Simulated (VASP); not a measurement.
Crystal: Si3As2.

```
Si As
1.0
     3.47481    0.00000    0.00000
     0.00000    5.99009    0.00000
     0.00000    0.00000    7.75168
Si As
3 2
Direct
  0.00000 0.22730 0.50000
  0.00000 0.77270 0.50000
  0.50000 0.50000 0.50000
  0.00000 0.00000 0.74748
  0.00000 0.00000 0.25252
```

The cell was generated, and may not be a known phase.

```yaml
Program: VASP 6.6.1
Task: relaxation of cell and atoms
Functional: PBE
Potentials_or_basis: VASP PAW PBE potentials, release 64 (Si, As)
Cutoff: 600 eV
k_mesh: 6 × 4 × 2
Occupations: gaussian, width 0.1 eV
Spin: no spin polarisation
```

At the start: pressure 0.6 GPa; volume 32.27 Å³/atom.

Q: How do energy, volume and symmetry change on relaxing?

A: Over 26 steps the energy falls by 38.7 meV/atom and the volume is 33.33 Å³/atom (+3.3 %); space group Pmmm (No. 47, to 0.1 Å) before and after.

The path:
```tsv
step	energy change (eV)	largest force (eV/Å)	pressure (GPa)	volume (Å³)
1	0.0000	0.3038	0.58	161.35
2	-0.0163	0.3129	-0.32	164.09
3	-0.0168	0.3549	-0.46	164.54
4	-0.0352	0.2826	-0.36	164.60
5	-0.0655	0.1729	-0.19	164.68
6	-0.0658	0.1911	-0.18	164.68
7	-0.0694	0.0595	0.23	163.79
8	-0.0694	0.0617	0.23	163.80
9	-0.0737	0.0417	0.15	164.24
10	-0.0838	0.1286	-0.06	165.51
11	-0.0842	0.1940	-0.12	165.89
12	-0.0892	0.1479	-0.16	165.94
13	-0.1202	0.1483	-0.33	166.04
14	-0.1674	0.4467	-0.25	166.01
15	-0.1681	0.4092	-0.27	166.03
16	-0.1698	0.4110	-0.24	165.99
17	-0.1718	0.4052	-0.16	165.89
18	-0.1745	0.3706	-0.13	165.84
19	-0.1810	0.2653	-0.01	165.67
20	-0.1873	0.1695	0.22	165.32
21	-0.1875	0.2002	0.27	165.25
22	-0.1890	0.1816	0.20	165.50
23	-0.1919	0.1281	-0.01	166.24
24	-0.1915	0.0782	-0.40	167.73
25	-0.1927	0.0807	-0.19	166.92
26	-0.1935	0.0388	-0.10	166.66
```

Final structure:
```
Si As
1.0
     3.11952    0.00000    0.00000
     0.00000    6.58565    0.00000
     0.00000    0.00000    8.11237
Si As
3 2
Direct
  0.00000 0.22660 0.50000
  0.00000 0.77340 0.50000
  0.50000 0.50000 0.50000
  0.00000 0.00000 0.73016
  0.00000 0.00000 0.26984
```

Caveat: the k points lie up to 0.39 Å⁻¹ apart in the final cell, too coarse for converged energies and pressures of a metal; this functional lacks dispersion, which binds layers or chains, so the pressure and a relaxed spacing across them are unreliable.

Run time: the PBE cell relaxation behind this (5 atoms in its input) took 40 min of wall time on one MPI rank of Intel Xeon 8259CL. Launch command: `mpirun -np 1 vasp_std > vasp.out`. The host was shared with other jobs, which can slow a run.
